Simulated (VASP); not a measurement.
# InGaAs2 (R3m) in VASP: further runs

InGaAs2 is run at these levels: r2SCAN; tasks: single point.

Everything below comes from runs of VASP 6.6.1. Logs are shortened: lines on timing, memory, paths and dates and some standing lists are left out, and cuts for length are marked.

### 1 The cell of the first run

Symmetry: R3m, No. 160, trigonal system. The conventional cell has a = 4.166 Å, b = 4.166 Å, c = 20.479 Å, α = 90.00°, β = 90.00°, γ = 120.00°. In (site symmetry 3m) has 4 As at 2.59 to 2.64 Å within 3.4 Å. Ga (site symmetry 3m) has 4 As at 2.45 to 2.52 Å within 3.2 Å. As (site symmetry 3m) has 1 Ga at 2.45 Å and 3 In at 2.59 Å within 3.2 Å. As (site symmetry 3m) has 3 Ga at 2.52 Å and 1 In at 2.64 Å within 3.3 Å.

### 2 Single point, r2SCAN

Input file POSCAR:

```
InGaAs2
1.0
    0.0000000012     -2.9455322468     -2.9455322493
   -2.9455322468      0.0000000012     -2.9455322493
    2.9594010347      2.9594010347     -5.9049332778
In Ga As
1 1 2
Direct
    0.4994986544      0.4994986544      0.5015040368
   -0.0000433550     -0.0000433550      0.0001300649
    0.8801971901      0.8801971901      0.3594084296
    0.3703475104      0.3703475104      0.8889574687
```

Input file INCAR.step1:

```
SYSTEM = InGaAs2
  PREC = Accurate
  ENCUT = 550
  ISMEAR = 0
  SIGMA = 0.1
  LREAL = .False.
  LASPH = .True.
  NELM = 120
  NBANDS = 26
  GGA = PE
  ALGO = Normal
  EDIFF = 1E-5
  LWAVE = .True.
  LCHARG = .False.
  GGA_COMPAT = .False.
```

Input file INCAR.step2:

```
SYSTEM = InGaAs2
  PREC = Accurate
  ENCUT = 550
  EDIFF = 1E-6
  ISMEAR = 0
  SIGMA = 0.1
  LREAL = .False.
  LASPH = .True.
  NELM = 120
  ALGO = Normal
  ISIF = 2
  LWAVE = .False.
  LCHARG = .False.
  METAGGA = R2SCAN
  LMIXTAU = .True.
  NBANDS = 26
  ISTART = 1
  GGA_COMPAT = .False.
```

Input file KPOINTS:

```
Automatic mesh
0
Gamma
  6 6 6
  0 0 0
```

Potentials or basis: VASP PAW PBE potentials, release 64 (In_d, Ga_d, As).

The run is started by

```sh
$ cat potpaw_PBE.64/In_d/POTCAR potpaw_PBE.64/Ga_d/POTCAR potpaw_PBE.64/As/POTCAR > POTCAR
$ cp INCAR.step1 INCAR
$ mpirun -np 1 vasp_std > vasp.out
$ cp INCAR.step2 INCAR
$ mpirun -np 1 vasp_std > vasp.out
```

OUTCAR:

```text
SYSTEM = InGaAs2
   PREC = Accurate
   ENCUT = 550
   EDIFF = 1E-6
   ISMEAR = 0
   LREAL = .False.
   LASPH = .True.
   NELM = 120
   ISIF = 2
   METAGGA = R2SCAN
   ISTART = 1

 ion  position               nearest neighbor table
   1  0.499  0.499  0.502-   3 2.59   3 2.59   3 2.59   4 2.64
   2  1.000  1.000  0.000-   3 2.45   4 2.52   4 2.52   4 2.52
   3  0.880  0.880  0.359-   2 2.45   1 2.59   1 2.59   1 2.59
   4  0.370  0.370  0.889-   2 2.52   2 2.52   2 2.52   1 2.64

  LATTYP: Found a trigonal (rhomboedric) cell.
 ALAT       =     7.2377030876
 COS(alpha) =     0.8343749442

  Lattice vectors:

 A1 = (   2.9594010335,   5.9049332815,  -2.9594010285)
 A2 = (   5.9049332815,   2.9594010335,  -2.9594010285)
 A3 = (   2.9594010347,   2.9594010347,  -5.9049332778)

Analysis of symmetry for initial positions (statically):
=====================================================================
 Subroutine PRICEL returns:
 Original cell was already a primitive cell.

 Routine SETGRP: Setting up the symmetry group for a
 trigonal (rhombohedral) supercell.

 Subroutine GETGRP returns: Found  6 space group operations
 (whereof  6 operations were pure point group operations)
 out of a pool of 12 trial point group operations.

The static configuration has the point symmetry C_3v.

Analysis of symmetry for dynamics (positions and initial velocities):
=====================================================================
 Subroutine PRICEL returns:
 Original cell was already a primitive cell.

 Routine SETGRP: Setting up the symmetry group for a
 trigonal (rhombohedral) supercell.

 Subroutine GETGRP returns: Found  6 space group operations
 (whereof  6 operations were pure point group operations)
 out of a pool of 12 trial point group operations.

The dynamic configuration has the point symmetry C_3v.

 Subroutine INISYM returns: Found  6 space group operations
 (whereof  6 operations are pure point group operations),
 and found     1 'primitive' translations

----------------------------------------------------------------------------------------

                                     Primitive cell

  volume of cell :     102.5846

  direct lattice vectors                    reciprocal lattice vectors
     0.000000001 -2.945532247 -2.945532249     0.084973858 -0.254523358 -0.084973859
    -2.945532247  0.000000001 -2.945532249    -0.254523358  0.084973858 -0.084973859
     2.959401035  2.959401035 -5.904933278     0.084575641  0.084575641 -0.084575641

  length of vectors
     4.165611654  4.165611654  7.237703088     0.281466256  0.281466256  0.146489308

  position of ions in fractional coordinates (direct lattice)
     0.499498654  0.499498654  0.501504037
     0.999956645  0.999956645  0.000130065
     0.880197190  0.880197190  0.359408430
     0.370347510  0.370347510  0.888957469

  ion indices of the primitive-cell ions
   primitive index   ion index
                 1           1
                 2           2
                 3           3
                 4           4

----------------------------------------------------------------------------------------

 KPOINTS: Automatic mesh

Automatic generation of k-mesh.
 Grid dimensions read from file:
 generate k-points for:    6    6    6

 Generating k-lattice:

  Cartesian coordinates                     Fractional coordinates (reciprocal lattice)
     0.014162310 -0.042420560 -0.014162310     0.166666667  0.000000000  0.000000000
    -0.042420560  0.014162310 -0.014162310     0.000000000  0.166666667  0.000000000
     0.014095940  0.014095940 -0.014095940     0.000000000  0.000000000  0.166666667

  Length of vectors
     0.046911043  0.046911043  0.024414885

  Shift w.r.t. Gamma in fractional coordinates (k-lattice)
     0.000000000  0.000000000  0.000000000

 Subroutine IBZKPT returns following result:
 ===========================================

 Found     32 irreducible k-points:

 Following reciprocal coordinates:
            Coordinates               Weight
  0.000000  0.000000  0.000000      1.000000
  0.166667 -0.000000  0.000000      6.000000
  0.333333 -0.000000  0.000000      6.000000
  0.500000  0.000000  0.000000      3.000000
  0.166667  0.166667 -0.000000      6.000000
  0.333333  0.166667  0.000000     12.000000
[... 16 lines left out ...]
 -0.166667  0.500000  0.166667     12.000000
 -0.333333 -0.333333  0.166667      6.000000
 [... further k-points ...]
   k-points           NKPTS =     32   k-points in BZ     NKDIM =     32   number of bands    NBANDS=     26
   number of dos      NEDOS =    301   number of ions     NIONS =      4
   total plane-waves  NPLWV =  57344
   dimension x,y,z NGX =    32 NGY =   32 NGZ =   56
   dimension x,y,z NGXF=    64 NGYF=   64 NGZF=  112
   ions per type =               1   1   2
   NGX,Y,Z   is equivalent  to a cutoff of  12.77, 12.77, 12.86 a.u.
   NGXF,Y,Z  is equivalent  to a cutoff of  25.54, 25.54, 25.73 a.u.
 SYSTEM =  InGaAs2
   PREC   = accura    normal or accurate (medium, high low for compatibility)
   ISTART =      1    job   : 0-new  1-cont  2-samecut
   ICHARG =      0    charge: 1-file 2-atom 10-const
   ISPIN  =      1    spin polarized calculation?
   LNONCOLLINEAR =      F non collinear calculations
   LSORBIT =      F    spin-orbit coupling
   LASPH  =      T    aspherical Exc in radial PAW
   ENCUT  =  550.0 eV  40.42 Ry    6.36 a.u.   7.97  7.97 13.84*2*pi/ulx,y,z
   NELM   =    120;   NELMIN=  2; NELMDL=  0     # of ELM steps
   EDIFF  = 0.1E-05   stopping-criterion for ELM
   LREAL  =      F    real-space projection
   EDIFFG = 0.1E-04   stopping-criterion for IOM
   NSW    =      0    number of steps for IOM
   IBRION =     -1    ionic relax: 0-MD 1-quasi-New 2-CG
   NFREE  =      0    steps in history (QN), initial steepest desc. (CG)
   ISIF   =      2    stress and relaxation
   ISYM   =      2    0-nonsym 1-usesym 2-fastsym
   POTIM  = 0.5000    time-step for ionic-motion
   TEBEG  =    0.0;   TEEND  =   0.0 temperature during run
   PSTRESS=    0.0 pullay stress
   NELECT =      36.0000    total number of electrons
   NUPDOWN=      -1.0000    fix difference up-down
   EMIN   =  10.00;   EMAX   =-10.00  energy-range for DOS
   EFERMI =   0.00;   METHOD = LEGACY
   ISMEAR =     0;   SIGMA  =   0.10  broadening in eV -4-tet -1-fermi 0-gaus
   EFERMI_NEDOS =   21; number of points for ismear=-14 and -15
   IALGO  =     38    algorithm
   IMIX   =      4    mixing-type and parameters
     AMIX     =   0.40;   BMIX     =  1.00
     AMIX_MAG =   1.60;   BMIX_MAG =  1.00
  volume/ion in A,a.u.               =      25.65       173.07
  Fermi-wavevector in a.u.,A,eV,Ry     =   1.154733  2.182129 18.142121  1.333408
  Thomas-Fermi vector in A             =   2.291367
   LORBIT       =      0    0 simple, 1 ext, 2 COOP (PROOUT), +10 PAW based schemes
   METAGGA = R2SCAN    functional components
   LHFCALC =     F    Hartree Fock is set to
   AEXX    =    0.0000 exact exchange contribution
   IVDW    =     0    specifies the selected vdW correction
   LEPSILON=     F    determine dielectric tensor
   LRPA    =     F    only Hartree local field effects (RPA)
 non-spin polarized calculation
 Gauss-broadening in eV      SIGMA  =   0.10
  energy-cutoff  :      550.00
  volume of cell :      102.58
 maximum number of plane-waves:      3030
   NGX = 15   NGY = 15   NGZ = 27

 number of electron      35.9999998 magnetization

 Free energy of the ion-electron system (eV)
  ---------------------------------------------------
  ext. energy  EPLUGINS =         0.00000000
  ---------------------------------------------------
  free energy    TOTEN  =       -64.96369275 eV

  energy without entropy =      -64.96307720  energy(sigma->0) =      -64.96338498

 E-fermi :   3.9775     XC(G=0):  -9.8367

 val. band max:        3.9040927544   @ k =   0.0000   0.0000   0.0000
 cond. band min:       4.0066804934   @ k =   0.0000   0.0000   0.0000
 fundamental gap:      0.1025877390
 Fermi energy:         3.9774943883

 k-point     1 :       0.0000    0.0000    0.0000
  band No.  band energies     occupation
      1     -11.5086      2.00000
      2     -11.4474      2.00000
      3     -11.4474      2.00000
      4     -11.3889      2.00000
      5     -11.3889      2.00000
      6     -11.0167      2.00000
[... 18 lines left out ...]
     25       8.9494      0.00000
     26      11.5385      0.00000

 k-point     2 :       0.1667   -0.0000    0.0000
  band No.  band energies     occupation
      1     -11.5080      2.00000
      2     -11.4561      2.00000
      3     -11.4420      2.00000
      4     -11.3912      2.00000
      5     -11.3882      2.00000
      6     -11.0332      2.00000
[... 18 lines left out ...]
     25       9.7583      0.00000
     26      11.6574      0.00000

 k-point     3 :       0.3333   -0.0000    0.0000
  band No.  band energies     occupation
      1     -11.5108      2.00000
      2     -11.4694      2.00000
      3     -11.4321      2.00000
      4     -11.3955      2.00000
      5     -11.3858      2.00000
      6     -11.0849      2.00000
[... 18 lines left out ...]
     25      11.1385      0.00000
     26      11.3519      0.00000

 k-point     4 :       0.5000    0.0000    0.0000
  band No.  band energies     occupation
      1     -11.5146      2.00000
      2     -11.4736      2.00000
      3     -11.4279      2.00000
      4     -11.3976      2.00000
      5     -11.3839      2.00000
      6     -11.1107      2.00000
[... 18 lines left out ...]
     25      10.8182      0.00000
     26      11.0498      0.00000
[... 496 lines left out ...]
      1     -11.5127      2.00000
      2     -11.4773      2.00000
      3     -11.4296      2.00000
      4     -11.3959      2.00000
      5     -11.3867      2.00000
      6     -11.0988      2.00000
[... 18 lines left out ...]
     25      11.6654      0.00000
     26      12.2146      0.00000

 k-point    23 :      -0.1667    0.5000    0.1667
  band No.  band energies     occupation
      1     -11.5119      2.00000
      2     -11.4768      2.00000
      3     -11.4295      2.00000
      4     -11.3958      2.00000
      5     -11.3866      2.00000
      6     -11.0999      2.00000
[... 18 lines left out ...]
     25      11.1775      0.00000
     26      12.2037      0.00000

 k-point    24 :      -0.3333   -0.3333    0.1667
  band No.  band energies     occupation
      1     -11.5124      2.00000
      2     -11.4703      2.00000
      3     -11.4324      2.00000
      4     -11.3960      2.00000
      5     -11.3860      2.00000
      6     -11.0849      2.00000
[... 18 lines left out ...]
     25      11.8584      0.00000
     26      12.2190      0.00000

 [... further k-points ...]
[... 5 lines left out ...]
  --------------------------------------------------------------------------------------
  -------------------------------------------------------------------------------------
  Total       -0.0226411     -0.0226411     -0.0226411     -0.0421385      0.0421385      0.0421385
  in kB       -0.3536108     -0.3536108     -0.3536108     -0.6581238      0.6581238      0.6581238
  external PRESSURE =      -0.3536108 kB  Pullay stress =       0.0000000 kB

 VOLUME and BASIS-vectors are now :
 -----------------------------------------------------------------------------
  energy-cutoff  :      550.00
  volume of cell :      102.58
      direct lattice vectors                 reciprocal lattice vectors
     0.000000001 -2.945532247 -2.945532249     0.084973858 -0.254523358 -0.084973859
    -2.945532247  0.000000001 -2.945532249    -0.254523358  0.084973858 -0.084973859
     2.959401035  2.959401035 -5.904933278     0.084575641  0.084575641 -0.084575641

 POSITION                                       TOTAL-FORCE (eV/Angst)
 -----------------------------------------------------------------------------------
      0.01286      0.01286     -5.90393         0.006055      0.006055     -0.006055
     -2.94502     -2.94502     -5.89158         0.020254      0.020254     -0.020254
     -1.52902     -1.52902     -7.30758        -0.017987     -0.017987      0.017987
      1.53991      1.53991     -7.43098        -0.008322     -0.008322      0.008322
 -----------------------------------------------------------------------------------
    total drift:                                0.004962      0.004962     -0.004554

  FREE ENERGIE OF THE ION-ELECTRON SYSTEM (eV)
  ---------------------------------------------------
  free  energy   TOTEN  =       -64.9636927505 eV

  energy  without entropy=      -64.9630771999  energy(sigma->0) =      -64.96338498
```

It took 5.6 min on 1 thread of Intel Xeon 8259CL, shared host; peak memory 0.27 GiB.

Results:

| Property | Result |
| --- | --- |
| Free energy | -64.9637 eV |
| Pressure | 0.0 GPa |
| Largest force | 0.035 eV/Å |
| Band gap on the k mesh | 0.10 eV |

Forces in eV/Å, atoms in the order of the input:
```
In   0.006  0.006 -0.006
Ga   0.020  0.020 -0.020
As  -0.018 -0.018  0.018
As  -0.008 -0.008  0.008
```

Levels at points of the mesh, in eV from the valence-band top:
| k point | band 16 | band 17 | band 18 | band 19 | band 20 | band 21 |
| --- | --- | --- | --- | --- | --- | --- |
| (0.00, 0.00, 0.00) | -0.22 | 0.00 | 0.00 | 0.10 | 1.41 | 3.97 |
| (0.50, 0.00, 0.00) | -3.01 | -2.23 | -1.69 | 2.03 | 2.91 | 4.53 |
| (0.50, 0.50, 0.00) | -2.61 | -1.17 | -1.08 | 1.07 | 1.74 | 2.09 |
| (0.00, 0.00, 0.50) | -1.00 | -0.41 | -0.41 | 0.89 | 2.20 | 4.49 |

Caveat: semilocal functionals underestimate gaps, and a narrow one can read as zero; the PAW data sets were made with another functional, which shifts forces and pressure a little; spin-orbit coupling is left out, which moves the levels of the heavy elements.

### 3 Single point, r2SCAN

This run uses another cell than the first one, of 26.05 Å³/atom.

Input file POSCAR:

```
InGaAs2
1.0
    0.0000000000     -2.9643263600     -2.9643263600
   -2.9643263600      0.0000000000     -2.9643263600
    2.9643263600      2.9643263600     -5.9286527100
In Ga As
1 1 2
Direct
    0.5000000000      0.5000000000      0.5000000000
    0.0000000000      0.0000000000      0.0000000000
    0.8750000000      0.8750000000      0.3750000000
    0.3750000000      0.3750000000      0.8750000000
```

Input file INCAR.step1:

```
SYSTEM = InGaAs2
ALGO = Normal
EDIFF = 1E-5
ENCUT = 550
GGA = PE
GGA_COMPAT = .FALSE.
ISMEAR = 0
LASPH = .TRUE.
LCHARG = .FALSE.
LREAL = .FALSE.
LWAVE = .TRUE.
NBANDS = 26
NELM = 120
PREC = Accurate
SIGMA = 0.1
```

Input file INCAR.step2:

```
SYSTEM = InGaAs2
ALGO = Normal
EDIFF = 1E-6
ENCUT = 550
GGA_COMPAT = .FALSE.
ISIF = 2
ISMEAR = 0
ISTART = 1
LASPH = .TRUE.
LCHARG = .FALSE.
LMIXTAU = .TRUE.
LREAL = .FALSE.
LWAVE = .FALSE.
METAGGA = R2SCAN
NBANDS = 26
NELM = 120
PREC = Accurate
SIGMA = 0.1
```

Input file KPOINTS:

```
k-points
0
G
  6 6 6
  0 0 0
```

Potentials or basis: VASP PAW PBE potentials, release 64 (In_d, Ga_d, As).

The run is started by

```sh
$ cat potpaw_PBE.64/In_d/POTCAR potpaw_PBE.64/Ga_d/POTCAR potpaw_PBE.64/As/POTCAR > POTCAR
$ cp INCAR.step1 INCAR
$ mpirun -np 1 vasp_std > vasp.out
$ cp INCAR.step2 INCAR
$ mpirun -np 1 vasp_std > vasp.out
```

Run time: 5.4 min. Hardware: 1 thread of Intel Xeon 8259CL, shared host; peak memory 0.27 GiB.

The run converged. Its results:

```yaml
Free_energy: -64.8423 eV
Pressure: -0.4 GPa
Largest_force: 1.158 eV/Å
Band_gap_on_the_k_mesh: 0.08 eV
```

Forces in eV/Å, atoms in the order of the input:
```
In  -0.083 -0.083  0.083
Ga   0.078  0.078 -0.078
As  -0.663 -0.663  0.663
As   0.669  0.669 -0.669
```

Stress tensor (GPa, compression positive):
```
-0.37 -0.06  0.06
-0.06 -0.37  0.06
 0.06  0.06 -0.37
```

Levels at points of the mesh, in eV from the valence-band top:
```
           k point  band 15  band 16  band 17  band 18  band 19  band 20  band 21  band 22
(0.00, 0.00, 0.00)    -1.07    -0.02     0.00     0.00     0.08     1.37     4.05     4.05
(0.50, 0.00, 0.00)    -2.94    -2.88    -1.91    -1.83     2.25     2.78     4.36     5.01
(0.50, 0.50, 0.00)    -2.47    -2.47    -1.06    -1.06     1.06     1.84     2.28     4.96
(0.00, 0.00, 0.50)    -0.73    -0.73    -0.51    -0.51     1.14     1.96     4.61     4.61
```

Caveat: semilocal functionals underestimate gaps, and a narrow one can read as zero; the PAW data sets were made with another functional, which shifts forces and pressure a little; spin-orbit coupling is left out, which moves the levels of the heavy elements.
